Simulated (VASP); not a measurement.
Runs of VASP 6.6.1 on HfO2. The structure is that of space group P4mm (No. 99), or close to it. The cells are those of the table. 

| cell | cutoff (eV) | gap on the mesh (eV) | pressure (GPa) | largest force (eV/Å) |
| --- | --- | --- | --- | --- |
| a = 3.617, b = 3.617, c = 11.230 Å, 12 atoms | 520 | none | -23.7 | 3.11 |
| a = 3.617, b = 3.617, c = 11.730 Å, 12 atoms | 520 | none | (a) | 3.05 |
| a = 3.617, b = 3.617, c = 13.230 Å, 12 atoms | 520 | none | -18.4 | 3.35 |
| a = 3.617, b = 3.617, c = 14.730 Å, 12 atoms | 520 | none | -16.5 | 3.83 |
| a = 3.617, b = 3.617, c = 10.980 Å, 12 atoms | 600 | (b) | -24.4 | 3.37 |

Alike in all rows: task single point; level LDA; potentials or basis VASP PAW LDA potentials, release 64 (Hf_pv, O); no spin polarisation; k mesh 6 × 6 × 3; smearing gaussian 0.05 eV.

Task: Fill in the values left out.

Result: (a) -22.1; (b) 0.03.

Caveats: spin-orbit coupling is left out, which moves the levels of the heavy elements; forces of over 1 eV/Å act on the atoms, so gaps and moduli don't describe the material at rest; the cell stands under tension (at least some runs); the stress differs along the axes, from -37 to -17 GPa (at least some runs); the stress differs along the axes, from -31 to -18 GPa (at least some runs); the stress differs along the axes, from -40 to -17 GPa (at least some runs); semilocal functionals underestimate gaps, and a narrow one can read as zero (at least some runs).

A k mesh can miss the band edges, and the runs leave out spin-orbit coupling on Hf.

A gap of «none» marks levels without a gap at the run's occupations.

Time and hardware: 5 timed runs behind this (LDA single point; inputs of 12 atoms) needed 2.1 to 8.5 min of wall time each (median 3 min), on one MPI rank of Intel Xeon 6975P-C (Granite Rapids) or virtual AMD Turin. Launch command: `mpirun -np 1 vasp_std > vasp.out`. The hosts were shared with other jobs, which can slow a run.
